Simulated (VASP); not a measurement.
Here is a VASP 6.6.1 calculation.

The input POSCAR:

```
Ag
1.0
   -1.6556540000      1.6556540000      1.8419150750
    1.6556540000     -1.6556540000      1.8419150750
    1.6556540000      1.6556540000     -1.8419150750
Ag
1
Direct
    0.0000000000      0.0000000000      0.0000000000
```

The input INCAR.step1:

```
PREC     = Accurate       # precision mode
ENCUT    = 520            # plane-wave cutoff, eV
ISMEAR   = 0              # smearing method
SIGMA    = 0.15           # smearing width, eV
LREAL    = False          # projectors in reciprocal space
LASPH    = True           # aspherical terms in the spheres
NELM     = 60             # most SCF steps
NBANDS   = 12             # bands
GGA      = PE             # functional
ALGO     = Normal         # electronic algorithm
EDIFF    = 1E-4           # SCF threshold, eV
LWAVE    = True           # write WAVECAR
LCHARG   = False          # write CHGCAR
```

INCAR.step2

```
PREC     = Accurate       # precision mode
ENCUT    = 520            # plane-wave cutoff, eV
EDIFF    = 1E-6           # SCF threshold, eV
ISMEAR   = 0              # smearing method
SIGMA    = 0.15           # smearing width, eV
LREAL    = False          # projectors in reciprocal space
LASPH    = True           # aspherical terms in the spheres
NELM     = 60             # most SCF steps
ALGO     = Normal         # electronic algorithm
ISIF     = 2              # what is computed and relaxed
LWAVE    = False          # write WAVECAR
LCHARG   = False          # write CHGCAR
METAGGA  = R2SCAN         # meta-GGA
LMIXTAU  = True         
NBANDS   = 12             # bands
ISTART   = 1
```

The input KPOINTS:

```
regular mesh
0
Gamma
  20 20 20
```

Potentials or basis: VASP PAW PBE potentials, release 64 (Ag).

Launch:

```sh
$ cat potpaw_PBE.64/Ag/POTCAR > POTCAR
$ cp INCAR.step1 INCAR
$ mpirun -np 1 vasp_std > vasp.out
$ cp INCAR.step2 INCAR
$ mpirun -np 1 vasp_std > vasp.out
```

(1) What does it give for the band gap on the k mesh?

(2) Predict the pressure.

Answers

(1) zero (an odd number of electrons rules out a gap without spin polarisation).

(2) -9.8 GPa.

Caveat: the cell differs from its parent crystal (strain +0.1125 x Voigt [0, 0, 1, 0, 0, 0]); the cell stands under tension; the PAW data sets were made with another functional, which shifts forces and pressure a little.

Timing: a run of the r2SCAN single point behind this took 2.1 min of wall time on one MPI rank of Intel Xeon 6975P-C (Granite Rapids). The host was shared, so the time is rough.
